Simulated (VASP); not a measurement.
# InWSe3 (P6_3/mmc) in VASP: further runs, part 2 of 2

VASP 6.6.1.

### Step 3. Single point, PBE

This run uses another cell than the first one, of 25.63 Å³/atom, 1.104 times its volume.

File INCAR:

```
ALGO     = Normal         # electronic algorithm
EDIFF    = 1E-6           # SCF threshold, eV
ENCUT    = 520            # plane-wave cutoff, eV
GGA      = PE             # functional
ISIF     = 2              # what is computed and relaxed
ISMEAR   = 0              # smearing method
LASPH    = True           # aspherical terms in the spheres
LCHARG   = True           # write CHGCAR
LELF     = True           # ELF
LREAL    = False          # projectors in reciprocal space
LVHAR    = True         
LWAVE    = False          # write WAVECAR
NBANDS   = 56             # bands
NELM     = 80             # most SCF steps
PREC     = Accurate       # precision mode
SIGMA    = 0.1            # smearing width, eV
```

File KPOINTS:

```
k-points
0
Gamma
  3 3 4
```

File POSCAR:

```
InWSe3
1.0
    7.1916717326      0.0000000030      0.0000000000
   -3.5958358689      6.2281704146      0.0000000000
    0.0000000000      0.0000000000      5.7210705748
In W Se
2 2 6
Direct
    0.3333333333      0.6666666667      0.7500000000
    0.6666666667      0.3333333333      0.2500000000
    0.0000000000      0.0000000000      0.0000000000
    0.0000000000      0.0000000000      0.5000000000
    0.1702088212      0.8297911788      0.2500000000
    0.3404176424      0.1702088212      0.7500000000
    0.1702088212      0.3404176424      0.2500000000
    0.8297911788      0.1702088212      0.7500000000
    0.6595823576      0.8297911788      0.2500000000
    0.8297911788      0.6595823576      0.7500000000
```

Potentials or basis: VASP PAW PBE potentials, release 64 (In_d, W_sv, Se).

The run is started by

```bash
$ cat potpaw_PBE.64/In_d/POTCAR potpaw_PBE.64/W_sv/POTCAR potpaw_PBE.64/Se/POTCAR > POTCAR
$ mpirun -np 1 vasp_std > vasp.out
```

OUTCAR:

```text
EDIFF = 1E-6
   ENCUT = 520
   GGA = PE
   ISIF = 2
   ISMEAR = 0
   LASPH = True
   LREAL = False
   NELM = 80
   PREC = Accurate

 ion  position               nearest neighbor table
   1  0.333  0.667  0.750-
   2  0.667  0.333  0.250-
   3  0.000  0.000  0.000-   7 2.56  10 2.56   9 2.56   6 2.56   5 2.56   8 2.56   4 2.86   4 2.86

   4  0.000  0.000  0.500-   7 2.56  10 2.56   9 2.56   6 2.56   5 2.56   8 2.56   3 2.86   3 2.86

   5  0.170  0.830  0.250-   3 2.56   4 2.56
   6  0.340  0.170  0.750-   3 2.56   4 2.56
   7  0.170  0.340  0.250-   3 2.56   4 2.56
   8  0.830  0.170  0.750-   3 2.56   4 2.56
   9  0.660  0.830  0.250-   3 2.56   4 2.56
  10  0.830  0.660  0.750-   3 2.56   4 2.56

  LATTYP: Found a hexagonal cell.
 ALAT       =     7.1916717326
 C/A-ratio  =     0.7955133087

  Lattice vectors:

 A1 = (   7.1916717326,   0.0000000030,   0.0000000000)
 A2 = (  -3.5958358689,   6.2281704146,   0.0000000000)
 A3 = (   0.0000000000,   0.0000000000,   5.7210705748)

Analysis of symmetry for initial positions (statically):
=====================================================================
 Subroutine PRICEL returns:
 Original cell was already a primitive cell.

 Routine SETGRP: Setting up the symmetry group for a
 hexagonal supercell.

 Subroutine GETGRP returns: Found 24 space group operations
 (whereof 12 operations were pure point group operations)
 out of a pool of 24 trial point group operations.

The static configuration has the point symmetry D_3d.
 The point group associated with its full space group is D_6h.

Analysis of symmetry for dynamics (positions and initial velocities):
=====================================================================
 Subroutine PRICEL returns:
 Original cell was already a primitive cell.

 Routine SETGRP: Setting up the symmetry group for a
 hexagonal supercell.

 Subroutine GETGRP returns: Found 24 space group operations
 (whereof 12 operations were pure point group operations)
 out of a pool of 24 trial point group operations.

The dynamic configuration has the point symmetry D_3d.
 The point group associated with its full space group is D_6h.

 Subroutine INISYM returns: Found 24 space group operations
 (whereof 12 operations are pure point group operations),
 and found     1 'primitive' translations

----------------------------------------------------------------------------------------

                                     Primitive cell

  volume of cell :     256.2522

  direct lattice vectors                    reciprocal lattice vectors
     7.191671733  0.000000003  0.000000000     0.139049728  0.080280398  0.000000000
    -3.595835869  6.228170415  0.000000000    -0.000000000  0.160560796  0.000000000
     0.000000000  0.000000000  5.721070575     0.000000000  0.000000000  0.174792460

  length of vectors
[... 56 lines left out ...]
  0.333333 -0.000000  0.000000      6.000000
  0.333333  0.333333  0.000000      2.000000
  0.000000  0.000000  0.250000      2.000000
  0.333333 -0.000000  0.250000     12.000000
  0.333333  0.333333  0.250000      4.000000
  0.000000  0.000000  0.500000      1.000000
  0.333333 -0.000000  0.500000      6.000000
  0.333333  0.333333  0.500000      2.000000
   k-points           NKPTS =      9   k-points in BZ     NKDIM =      9   number of bands    NBANDS=     56
   number of dos      NEDOS =    301   number of ions     NIONS =     10
   total plane-waves  NPLWV = 139968
   dimension x,y,z NGX =    54 NGY =   54 NGZ =   48
   dimension x,y,z NGXF=   108 NGYF=  108 NGZF=   96
   ions per type =               2   2   6
   NGX,Y,Z   is equivalent  to a cutoff of  12.48, 12.48, 13.95 a.u.
   NGXF,Y,Z  is equivalent  to a cutoff of  24.97, 24.97, 27.90 a.u.
 SYSTEM =  unknown system
   PREC   = accura    normal or accurate (medium, high low for compatibility)
   ISTART =      0    job   : 0-new  1-cont  2-samecut
   ICHARG =      2    charge: 1-file 2-atom 10-const
   ISPIN  =      1    spin polarized calculation?
   LNONCOLLINEAR =      F non collinear calculations
   LSORBIT =      F    spin-orbit coupling
   LASPH  =      T    aspherical Exc in radial PAW
   ENCUT  =  520.0 eV  38.22 Ry    6.18 a.u.  13.37 13.37 10.64*2*pi/ulx,y,z
   NELM   =     80;   NELMIN=  2; NELMDL= -5     # of ELM steps
   EDIFF  = 0.1E-05   stopping-criterion for ELM
   LREAL  =      F    real-space projection
   EDIFFG = 0.1E-04   stopping-criterion for IOM
   NSW    =      0    number of steps for IOM
   IBRION =     -1    ionic relax: 0-MD 1-quasi-New 2-CG
   NFREE  =      0    steps in history (QN), initial steepest desc. (CG)
   ISIF   =      2    stress and relaxation
   ISYM   =      2    0-nonsym 1-usesym 2-fastsym
   POTIM  = 0.5000    time-step for ionic-motion
   TEBEG  =    0.0;   TEEND  =   0.0 temperature during run
   PSTRESS=    0.0 pullay stress
   NELECT =      90.0000    total number of electrons
   NUPDOWN=      -1.0000    fix difference up-down
   EMIN   =  10.00;   EMAX   =-10.00  energy-range for DOS
   EFERMI =   0.00;   METHOD = LEGACY
   ISMEAR =     0;   SIGMA  =   0.10  broadening in eV -4-tet -1-fermi 0-gaus
   EFERMI_NEDOS =   21; number of points for ismear=-14 and -15
   IALGO  =     38    algorithm
   IMIX   =      4    mixing-type and parameters
     AMIX     =   0.40;   BMIX     =  1.00
     AMIX_MAG =   1.60;   BMIX_MAG =  1.00
  volume/ion in A,a.u.               =      25.63       172.93
  Fermi-wavevector in a.u.,A,eV,Ry     =   1.155047  2.182723 18.152000  1.334134
  Thomas-Fermi vector in A             =   2.291679
   LORBIT       =      0    0 simple, 1 ext, 2 COOP (PROOUT), +10 PAW based schemes
   GGA     = PE    functional components
   LHFCALC =     F    Hartree Fock is set to
   AEXX    =    0.0000 exact exchange contribution
   IVDW    =     0    specifies the selected vdW correction
   LEPSILON=     F    determine dielectric tensor
   LRPA    =     F    only Hartree local field effects (RPA)
 non-spin polarized calculation
 Gauss-broadening in eV      SIGMA  =   0.10
  energy-cutoff  :      520.00
  volume of cell :      256.25
 maximum number of plane-waves:      6939
 NGX is ok and might be reduce to    54
   NGX = 27   NGY = 27   NGZ = 21

 number of electron      89.9999983 magnetization

 Free energy of the ion-electron system (eV)
  ---------------------------------------------------
  ext. energy  EPLUGINS =         0.00000000
  ---------------------------------------------------
  free energy    TOTEN  =       -53.91156641 eV

  energy without entropy =      -53.89664352  energy(sigma->0) =      -53.90410496

 E-fermi :   4.6579     XC(G=0):  -9.6716

 val. band max:        4.5900487866   @ k =   0.0000   0.0000   0.5000
 cond. band min:       4.7024761388   @ k =   0.0000   0.0000   0.5000
 fundamental gap:      0.1124273522
 Fermi energy:         4.6579349045

 k-point     1 :       0.0000    0.0000    0.0000
  band No.  band energies     occupation
      1     -70.5150      2.00000
      2     -70.4808      2.00000
      3     -34.9507      2.00000
      4     -34.7167      2.00000
      5     -34.7167      2.00000
      6     -34.6431      2.00000
[... 520 lines left out ...]
     55       7.5601      0.00000
     56       7.5601      0.00000

------------------------ aborting loop because EDIFF is reached ----------------------------------------

  FORCE on cell =-STRESS in cart. coord.  units (eV):
  Direction    XX          YY          ZZ          XY          YZ          ZX
  --------------------------------------------------------------------------------------
  -------------------------------------------------------------------------------------
  Total        0.1449249      0.1449249      0.1946144     -0.0000000      0.0000000      0.0000000
  in kB        0.9061202      0.9061202      1.2167966     -0.0000000      0.0000000      0.0000000
  external PRESSURE =       1.0096790 kB  Pullay stress =       0.0000000 kB

 VOLUME and BASIS-vectors are now :
 -----------------------------------------------------------------------------
  energy-cutoff  :      520.00
  volume of cell :      256.25
      direct lattice vectors                 reciprocal lattice vectors
     7.191671733  0.000000003  0.000000000     0.139049728  0.080280398  0.000000000
    -3.595835869  6.228170415  0.000000000    -0.000000000  0.160560796  0.000000000
     0.000000000  0.000000000  5.721070575     0.000000000  0.000000000  0.174792460

 POSITION                                       TOTAL-FORCE (eV/Angst)
 -----------------------------------------------------------------------------------
     -0.00000      4.15211      4.29080         0.000000      0.000000      0.000000
      3.59584      2.07606      1.43027         0.000000      0.000000      0.000000
      0.00000      0.00000      0.00000         0.000000      0.000000      0.000000
      0.00000      0.00000      2.86054         0.000000      0.000000      0.000000
     -1.75971      5.16808      1.43027         0.029031     -0.016761     -0.000000
      1.83613      1.06009      4.29080         0.029031      0.016761      0.000000
     -0.00000      2.12018      1.43027        -0.000000      0.033522      0.000000
      5.35554      1.06009      4.29080        -0.029031      0.016761      0.000000
      1.75971      5.16808      1.43027        -0.029031     -0.016761     -0.000000
      3.59584      4.10799      4.29080         0.000000     -0.033522     -0.000000
 -----------------------------------------------------------------------------------
    total drift:                                0.000000     -0.000000      0.000000

  FREE ENERGIE OF THE ION-ELECTRON SYSTEM (eV)
  ---------------------------------------------------
  free  energy   TOTEN  =       -53.9115664057 eV

  energy  without entropy=      -53.8966435183  energy(sigma->0) =      -53.90410496
```

Run time: 2.2 min. Hardware: 1 thread of Intel Xeon 6975P-C (Granite Rapids), shared host; peak memory 0.43 GiB.

Results:

```yaml
Free_energy: -53.9116 eV
Pressure: 0.1 GPa
Largest_force: 0.034 eV/Å
Band_gap_on_the_k_mesh: zero (band 45 reaches 5.34 eV, above the bottom of band 46 at 4.26 eV)
```

Forces on the atoms (eV/Å):
```
In   0.000  0.000  0.000
In   0.000  0.000  0.000
W    0.000  0.000  0.000
W    0.000  0.000  0.000
Se   0.029 -0.017  0.000
Se   0.029  0.017  0.000
Se   0.000  0.034  0.000
Se  -0.029  0.017  0.000
Se  -0.029 -0.017  0.000
Se   0.000 -0.034  0.000
```

Caveat: spin-orbit coupling is left out, which moves the levels of the heavy elements.
